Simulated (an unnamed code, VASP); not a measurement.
# Two plane-wave programs on ZrH

```
Zr H
1.0
     3.19143    0.00000    0.00000
     0.00000    3.19143    0.00000
     0.00000    0.00000    4.99587
Zr H
2 2
Cartesian
  0.0000 1.5957 0.0000
  1.5957 0.0000 2.4979
  0.0000 0.0000 3.7469
  0.0000 0.0000 1.2490
```

Alike in both runs: functional PBEsol; k mesh 14 × 14 × 8; occupations fermi-dirac, width 0.15 eV; no spin polarisation.

The unnamed code relaxed the structure, and its values are those at the end. VASP's run is a single point on that final structure, the one shown.

|  | VASP | unnamed code |
| --- | --- | --- |
| version | VASP 6.6.1 | unnamed code |
| potentials or method | VASP PAW PBE potentials, release 64 (Zr_sv, H), cutoff 520 eV | scalar-relativistic, plane waves, PAW |
| valence electrons in the cell | 26 | 26 |

|  | VASP | unnamed code | unnamed code less VASP |
| --- | --- | --- | --- |
| gap on the k mesh at the Fermi level (eV) | none | none | - |
| pressure (GPa) | 0.0 | 0.0 | -0.04 |

VASP's potentials were made for PBE, not for PBEsol. A gap of «none» marks a metal or a gap that the smearing closes.

Time and hardware:

- unnamed code: 39 s of wall time on 1 thread of an Arm Neoverse V1, started by `dft run input.yaml --threads 1 --pin off --max-ram 3072MiB --backend cpu --events-out ev --progress --plain --runs-dir out`.

Each run was timed once on a host shared with other jobs, which can slow it. The unnamed code's time covers its whole relaxation, of 4 steps. The unnamed code was a development build.
